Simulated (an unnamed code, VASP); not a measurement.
**Cd2As3 in VASP and in the unnamed code**

```
Cd As
1.0
     4.36499    0.00000    0.00000
    -2.18250    3.78019    0.00000
     0.00000    0.00000    6.96395
Cd As
2 3
Direct
  0.33333 0.66667 0.37296
  0.66667 0.33333 0.62704
  0.00000 0.00000 0.00000
  0.33333 0.66667 0.80718
  0.66667 0.33333 0.19282
```

Alike in both runs: task relaxation of cell and atoms; functional PBE; k mesh 12 × 12 × 6; occupations gaussian, width 0.1 eV; no spin polarisation.

|  | VASP | unnamed code |
| --- | --- | --- |
| version | VASP 6.6.1 | unnamed code |
| potentials or method | VASP PAW PBE potentials, release 64 (Cd, As) | scalar-relativistic, plane waves, PAW |
| plane-wave cutoff (eV) | 500 | 420 |
| valence electrons in the cell | 39 | 85 |

|  | VASP | unnamed code | unnamed code less VASP |
| --- | --- | --- | --- |
| gap on the k mesh at the Fermi level, each at its own relaxed structure (eV) | none | none | - |
| relaxed volume (Å³/atom) | 23.10 | 23.02 | -0.081 |
| relaxed length of the cell vector where the two differ most in proportion (Å) | 4.236 | 4.227 | -0.0083 |

A gap of «none» marks a metal or a gap that the smearing closes. VASP's potentials hold 39 valence electrons a cell and the unnamed code's 85, so a difference there can come from the potentials and not from the codes.

Run times:

- unnamed code: 193 s of wall time on 1 thread of an Arm Neoverse V2, started by `dft run input.yaml --threads 1 --pin off --max-ram 2560MiB --backend cpu --events-out ev --progress --plain --runs-dir out`.

Each run was timed once on a shared host, so it is rough. The unnamed code's time covers its whole relaxation, of 7 steps. The unnamed code was a development build.
